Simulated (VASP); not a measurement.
Wanted: the native input for a VASP 6.6.1 run.

- Task: single point
- Functional: PBE
- Potentials or basis: VASP PAW PBE potentials, release 64 (Ga_d, As)
- Cutoff: 520 eV
- k mesh: 22 × 12 × 22
- Occupations: gaussian, width 0.15 eV
- Spin: no spin polarisation
- Dipole correction: no
- Further INCAR settings: ALGO = Normal; EDIFF = 1e-06; NBANDS = 16

The structure of GaAs lies in POSCAR:

```
GaAs
1.0
    2.6990449059      0.0000000000      0.0000000000
    0.0000000000      5.4493498115      0.0000000000
    0.0000000000      0.0000000000      2.8472916437
Ga As
1 1
Direct
    0.0000000000      0.5000000000      0.8247705927
    0.0000000000      0.0000000000      0.8252294073
```

This cell differs from its parent crystal: strain +0.0375 x Voigt [0, 0, 1, 0, 0, 0].

The input as run:

INCAR

```
SYSTEM = GaAs
PREC = Accurate
ENCUT = 520
EDIFF = 1E-6
ISMEAR = 0
SIGMA = 0.15
LREAL = .False.
LASPH = .True.
NELM = 60
ALGO = Normal
ISIF = 2
LWAVE = .False.
LCHARG = .True.
GGA = PE
LELF = .True.
LVHAR = .True.
NBANDS = 16
```

KPOINTS

```
regular mesh
0
Gamma
  22 12 22
  0 0 0
```

Potentials or basis: VASP PAW PBE potentials, release 64 (Ga_d, As).

Command:

```console
$ cat potpaw_PBE.64/Ga_d/POTCAR potpaw_PBE.64/As/POTCAR > POTCAR
$ mpirun -np 1 vasp_std > vasp.out
```

Results of the run:

```json
{
 "Pressure": "-1.8 GPa",
 "Band gap on the k mesh": "zero (band 9 reaches 8.68 eV, above the bottom of band 10 at 3.09 eV)"
}
```

Caveat: the cell differs from its parent crystal (strain +0.0375 x Voigt [0, 0, 1, 0, 0, 0]).

Wall time 4.3 min on 1 thread of AMD EPYC 9R45 96-Core Processor (Zen 5), on a shared host, peak memory 0.71 GiB.
